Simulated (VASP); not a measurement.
Set up this calculation in VASP 6.6.1, as the native input.

| Quantity | Value |
| --- | --- |
| Task | single point |
| Functional | PBE |
| Potentials or basis | VASP PAW PBE potentials, release 64 (Ge_d) |
| Cutoff | 520 eV |
| k mesh | 15 × 15 × 8 |
| Occupations | gaussian, width 0.1 eV |
| Spin | no spin polarisation |
| Dipole correction | no |
| Further INCAR settings | ALGO = Normal; EDIFF = 1e-06; NBANDS = 36 |

The structure of Ge lies in POSCAR:

```
Ge
1.0
    3.9197936146      0.0000000000      0.0000000000
   -1.9598968073      3.3946408478      0.0000000000
    0.0000000000      0.0000000000      6.2046979988
Ge
4
Direct
    0.0000000000      0.0000000000      0.5000000000
    0.0000000000      0.0000000000      0.0000000000
    0.3333333333      0.6666666667      0.7500000000
    0.6666666667      0.3333333333      0.2500000000
```

This isn't the form of Ge at room conditions, which is diamond.

The input as run:

INCAR

```
SYSTEM = Ge
PREC = Accurate
ENCUT = 520
EDIFF = 1E-6
ISMEAR = 0
SIGMA = 0.1
LREAL = .False.
LASPH = .True.
NELM = 80
ALGO = Normal
ISIF = 2
LWAVE = .False.
LCHARG = .False.
GGA = PE
NBANDS = 36
```

KPOINTS

```
regular mesh
0
Gamma
  15 15 8
  0 0 0
```

Potentials or basis: VASP PAW PBE potentials, release 64 (Ge_d).

Launch:

```console
$ cat potpaw_PBE.64/Ge_d/POTCAR > POTCAR
$ mpirun -np 1 vasp_std > vasp.out
```

Results of the run:

```json
{"Pressure": "0.0 GPa", "Band gap on the k mesh": "zero (bands 28 and 29 overlap by 4.14 eV)"}
```

Wall time 6.5 min on 1 thread of Intel(R) Xeon(R) Platinum 8124M CPU @ 3.00GHz (Skylake/Cascade Lake) (shared host), peak memory 0.39 GiB.
